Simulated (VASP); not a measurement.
A run of VASP 6.6.1 is set up as follows.

INCAR

```
SYSTEM = RaSe
PREC = Accurate
ENCUT = 500
EDIFF = 1E-6
ISMEAR = 0
SIGMA = 0.05
LREAL = .False.
LASPH = .True.
NELM = 120
ALGO = Normal
ISIF = 2
LWAVE = .False.
LCHARG = .True.
GGA = PS
LELF = .True.
LVHAR = .True.
NBANDS = 15
GGA_COMPAT = .False.
```

KPOINTS

```
Automatic mesh
0
Gamma
  4 4 4
  0 0 0
```

File POSCAR:

```
RaSe
1.0
    0.0000000000      3.7881505589      3.7881505589
    3.7881505589      0.0000000000      3.7881505589
    3.7881505589      3.7881505589      0.0000000000
Ra Se
1 1
Direct
    0.0000000000      0.0000000000      0.0000000000
    0.2500000000      0.2500000000      0.2500000000
```

Potentials or basis: VASP PAW PBE potentials, release 64 (Ra_sv, Se).

Command:

```console
$ cat potpaw_PBE.64/Ra_sv/POTCAR potpaw_PBE.64/Se/POTCAR > POTCAR
$ mpirun -np 1 vasp_std > vasp.out
```

(1) What does it give for the pressure?

(2) What does it give for the band gap on the k mesh?

Answers

(1) -1.3 GPa.

(2) 1.86 eV (least direct gap 2.45 eV).

Caveat: the PAW data sets were made with another functional, which shifts forces and pressure a little; spin-orbit coupling is left out, which moves the levels of the heavy elements.

The PBEsol single point behind this (2 atoms in its input) needed 35 s of wall time on one MPI rank of AMD EPYC 7R43 (Zen 3). The host was shared with other jobs, which can slow a run.
